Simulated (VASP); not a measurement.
Write the native input for VASP 6.6.1 that does the following.

| Quantity | Value |
| --- | --- |
| Task | single point |
| Functional | r2SCAN |
| Potentials or basis | VASP PAW PBE potentials, release 64 (Ge_d, O, S) |
| Cutoff | 520 eV |
| k mesh | 12 × 12 × 1 |
| Occupations | fermi-dirac, width 0.02 eV |
| Spin | no spin polarisation |
| Dipole correction | yes |
| Further INCAR settings | ALGO = Normal; EDIFF = 1e-06; NBANDS = 20 |

The system is GeSO, a slab with vacuum.

```
Ge O S
1.0
     3.08846    0.00000    0.00000
    -1.54423    2.67468    0.00000
     0.00000    0.00000   29.01432
Ge O S
1 1 1
Direct
  0.33333 0.66667 0.31615
  0.66667 0.33333 0.35242
  0.66667 0.33333 0.26200
```

The input as run:

POSCAR

```
GeSO
1.0
    3.0884564732      0.0000000000      0.0000000000
   -1.5442282366      2.6746817643      0.0000000000
    0.0000000000      0.0000000000     29.0143240024
Ge O S
1 1 1
Direct
    0.3333333333      0.6666666667      0.3161502629
    0.6666666667      0.3333333333      0.3524214481
    0.6666666667      0.3333333333      0.2620031320
```

INCAR.step1

```
SYSTEM = GeSO
  ALGO = Normal
  DIPOL = 0.5 0.5 0.310
  EDIFF = 1E-4
  ENCUT = 520
  GGA = PE
  IDIPOL = 3
  ISMEAR = -1
  LASPH = .TRUE.
  LCHARG = .FALSE.
  LDIPOL = .TRUE.
  LREAL = .FALSE.
  LWAVE = .TRUE.
  NBANDS = 20
  NELM = 80
  PREC = Accurate
  SIGMA = 0.02
```

INCAR.step2

```
SYSTEM = GeSO
  ALGO = Normal
  DIPOL = 0.5 0.5 0.310
  EDIFF = 1E-6
  ENCUT = 520
  IDIPOL = 3
  ISIF = 2
  ISMEAR = -1
  ISTART = 1
  LASPH = .TRUE.
  LCHARG = .FALSE.
  LDIPOL = .TRUE.
  LMIXTAU = .TRUE.
  LREAL = .FALSE.
  LWAVE = .FALSE.
  METAGGA = R2SCAN
  NBANDS = 20
  NELM = 80
  PREC = Accurate
  SIGMA = 0.02
```

KPOINTS

```
k-points
0
G
  12 12 1
  0 0 0
```

Potentials or basis: VASP PAW PBE potentials, release 64 (Ge_d, O, S).

The run is started by

```sh
$ cat potpaw_PBE.64/Ge_d/POTCAR potpaw_PBE.64/O/POTCAR potpaw_PBE.64/S/POTCAR > POTCAR
$ cp INCAR.step1 INCAR
$ mpirun -np 1 vasp_std > vasp.out
$ cp INCAR.step2 INCAR
$ mpirun -np 1 vasp_std > vasp.out
```

It gave:

* Largest force: 0.035 eV/Å
* Band gap on the k mesh: zero (bands 13 and 14 overlap by 0.04 eV)

Caveat: the PAW data sets were made with another functional, which shifts forces and pressure a little.

Wall time 5.7 min on 1 thread of Intel(R) Xeon(R) Platinum 8488C (Sapphire Rapids), on a shared host, peak memory 0.42 GiB.
